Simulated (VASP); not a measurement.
Sn3Ge2:

```
Sn Ge
1.0
     0.00000    2.33977   11.69884
     2.24282    0.00000   11.69884
     2.24282    2.33977    0.00000
Sn Ge
3 2
Direct
  0.20000 0.20000 0.80000
  0.80000 0.80000 0.20000
  0.00000 0.00000 0.00000
  0.60000 0.60000 0.40000
  0.40000 0.40000 0.60000
```

- Program: VASP 6.6.1
- Task: relaxation of cell and atoms
- Functional: PBE
- Potentials or basis: VASP PAW PBE potentials, release 64 (Sn_d, Ge_d)
- Cutoff: 620 eV
- k mesh: 6 × 6 × 6
- Occupations: gaussian, width 0.1 eV
- Spin: no spin polarisation

At the start: pressure 0.6 GPa; volume 24.56 Å³/atom.

Question: Where does the relaxation end?

Answer: Over 19 steps the energy falls by 80.4 meV/atom and the volume is 24.39 Å³/atom (-0.7 %); space group Fmmm (No. 69, to 0.1 Å) before and after.

Step by step:
```
step  energy change (eV)  largest force (eV/Å)  pressure (GPa)  volume (Å³)
   1              0.0000                0.7641            0.59       122.78
   2             -0.0628                0.5537           -0.24       124.39
   3             -0.1257                0.1340           -2.11       129.21
   4             -0.1772                0.1502           -1.51       127.42
   5             -0.2677                0.2291            0.71       121.99
   6             -0.2784                0.2276            1.41       120.41
   7             -0.2616                0.4131            3.18       117.25
   8             -0.2817                0.2447            1.78       119.67
   9             -0.3139                0.3108            1.80       119.60
  10             -0.3198                0.4403            1.96       119.47
  11             -0.3556                0.3473            0.64       121.84
  12             -0.3675                0.2545           -0.64       124.48
  13             -0.3781                0.2251           -0.56       123.97
  14             -0.3947                0.1385           -0.18       122.42
  15             -0.3952                0.1189           -0.09       122.08
  16             -0.3985                0.0996            0.04       121.74
  17             -0.4010                0.0639            0.26       121.19
  18             -0.4010                0.0579            0.29       121.11
  19             -0.4020                0.0314           -0.11       121.95
```

Final structure:
```cif
data_structure
_symmetry_space_group_name_H-M 'P 1'
_symmetry_Int_Tables_number 1
_cell_length_a 10.3689
_cell_length_b 10.3191
_cell_length_c 3.4905
_cell_angle_alpha 81.092
_cell_angle_beta 79.483
_cell_angle_gamma 19.425
_cell_volume 121.95
loop_
_atom_site_label
_atom_site_type_symbol
_atom_site_fract_x
_atom_site_fract_y
_atom_site_fract_z
_atom_site_occupancy
Sn1 Sn 0.18888 0.18888 0.81112 1
Sn2 Sn 0.81112 0.81112 0.18888 1
Sn3 Sn 0.00000 0.00000 0.00000 1
Ge1 Ge 0.59737 0.59738 0.40263 1
Ge2 Ge 0.40262 0.40263 0.59738 1
```

The PBE cell relaxation behind this (5 atoms in its input) took 34 min of wall time on 8 MPI ranks of Intel Xeon Platinum 8259CL (Skylake/Cascade Lake). Launch command: `mpirun -np 8 vasp_std > vasp.out`. The host was shared with other jobs, which can slow a run.
